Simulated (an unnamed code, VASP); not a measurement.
SnO2 in VASP and in the unnamed code

Contents of INCAR:

```
SYSTEM = SnO2
ALGO     = Normal         ! electronic algorithm
EDIFF    = 1E-7           ! SCF threshold, eV
ENCUT    = 520            ! plane-wave cutoff, eV
GGA      = CA             ! functional
ISIF     = 2              ! what is computed and relaxed
ISMEAR   = 0              ! smearing method
LASPH    = .TRUE.         ! aspherical terms in the spheres
LCHARG   = .FALSE.        ! write CHGCAR
LREAL    = .FALSE.        ! projectors in reciprocal space
LWAVE    = .FALSE.        ! write WAVECAR
NBANDS   = 20             ! bands
NELM     = 80             ! most SCF steps
PREC     = Accurate       ! precision mode
SIGMA    = 0.05           ! smearing width, eV
```

Contents of KPOINTS:

```
k-points
0
G
  12 12 12
  0 0 0
```

File POSCAR:

```
SnO2
1.0
    1.5093424531      0.8714192716      4.6088717736
   -1.5093424531      0.8714192716      4.6088717736
    0.0000000000     -1.7428385432      4.6088717736
Sn O
1 2
Direct
    0.5000000000      0.5000000000      0.5000000000
    0.2451905456      0.2451905456      0.2451905456
    0.7548094544      0.7548094544      0.7548094544
```

Input for the unnamed code:

```yaml
crystal:
  lattice:
    - [1.5093424531, 0.8714192716, 4.6088717736]
    - [-1.5093424531, 0.8714192716, 4.6088717736]
    - [0.0, -1.7428385432, 4.6088717736]
  atoms:
    - { symbol: Sn, position: [0.5, 0.5, 0.5] }
    - { symbol: O, position: [0.2451905456, 0.2451905456, 0.2451905456] }
    - { symbol: O, position: [0.7548094544, 0.7548094544, 0.7548094544] }
basis:
  ecutwfc: 420
kpoints:
  mp_grid: { grid: [12, 12, 12] }
hamiltonian:
  xc: lda
scf:
  occupations: { method: gaussian, width: 0.05 }
output:
  forces: true
  stress: true
  eigenvalues: true
```

Alike in both runs: task single point; functional LDA; k mesh 12 × 12 × 12; occupations gaussian, width 0.05 eV; no spin polarisation.

```csv
,VASP,unnamed code
version,VASP 6.6.1,unnamed code
potentials or method,"VASP PAW LDA potentials, release 64 (Sn_d, O)","scalar-relativistic, plane waves, PAW"
plane-wave cutoff (eV),520,420
valence electrons in the cell,26,26
```

The unnamed code gave:

- gap on the k mesh at the Fermi level (eV): 2.70
- least direct gap on the mesh (eV): 2.86
- pressure (GPa): 13.2
- traceless stress, the component that is largest in VASP (GPa): -16.91
- rms of the force components (eV/Å): 0.175

**Question.** What did VASP give for the same quantities?

**Answer.** gap on the k mesh at the Fermi level (eV): 2.69; least direct gap on the mesh (eV): 2.86; pressure (GPa): 14.5; traceless stress, the component that is largest in VASP (GPa): -17.54; rms of the force components (eV/Å): 0.129.

LDA's correlation is that of Perdew and Zunger in VASP and of Perdew and Wang (1992) in the unnamed code. Atom by atom the forces differ by 0.046 eV/Å (rms over components).

Cost of the runs:

|  | VASP | unnamed code |
| --- | --- | --- |
| wall time | not given | 5.2 s |
| run on | 1 core | 1 thread |
| processor | Intel Xeon Platinum 8488C (Sapphire Rapids) | Arm Neoverse V2 |
| launch command | `mpirun -np 1 vasp_std > vasp.out` | `dft run input.yaml --threads 1 --pin off --max-ram 2560MiB --backend cpu --events-out ev --progress --plain --runs-dir out` |

Each time is that of a single run on a shared host, so it is rough. A run may also have computed things that aren't shown. The unnamed code was a development build.
